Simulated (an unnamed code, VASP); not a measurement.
Two plane-wave programs on ZnO

```
CELL_PARAMETERS angstrom
3.20539 0.00000 0.00000
-1.60270 2.77595 0.00000
0.00000 0.00000 5.13535
ATOMIC_POSITIONS crystal
Zn 0.66667 0.33333 0.00000
Zn 0.33333 0.66667 0.50000
O 0.33333 0.66667 0.87901
O 0.66667 0.33333 0.37901
```

Alike in both runs: task single point; functional PBEsol; dispersion D3(BJ); k mesh 9 × 9 × 5; occupations fermi-dirac, width 0.05 eV; no spin polarisation.

|  | VASP | unnamed code |
| --- | --- | --- |
| version | VASP 6.6.1 | unnamed code |
| potentials or method | VASP PAW PBE potentials, release 64 (Zn, O_h) | unnamed-code PAW |
| plane-wave cutoff (eV) | 1340 | 420 |
| valence electrons in the cell | 36 | 36 |

VASP gave:

```
gap on the k mesh at the Fermi level (eV)                     : 0.75
least direct gap on the mesh (eV)                             : 0.75
pressure (GPa)                                                : 3.0
traceless stress, the component that is largest in VASP (GPa) : 1.28
rms of the force components (eV/Å)                            : 0.046
```

Which values does the unnamed code return?

gap on the k mesh at the Fermi level (eV): 0.76; least direct gap on the mesh (eV): 0.76; pressure (GPa): 2.0; traceless stress, the component that is largest in VASP (GPa): 1.24; rms of the force components (eV/Å): 0.044.

VASP's potentials were made for PBE, not for PBEsol. Atom by atom the forces differ by 0.002 eV/Å (rms over components).

Noted on the unnamed code's run: odd divisions of the mesh miss points on the zone boundary, where band edges often lie, so the gap on the mesh can be too wide.

Run times:

- unnamed code: 5.3 s of wall time on 2 threads of an Intel Xeon at 2.5 GHz (Skylake/Cascade Lake), started by `dft run input.yaml --threads 2 --pin off --max-ram 5120MiB --backend cpu --events-out ev --progress --plain --runs-dir out`.

Each time is that of a single run on a shared host, so it is rough. A time includes anything else that the run computed. The unnamed code was a development build.
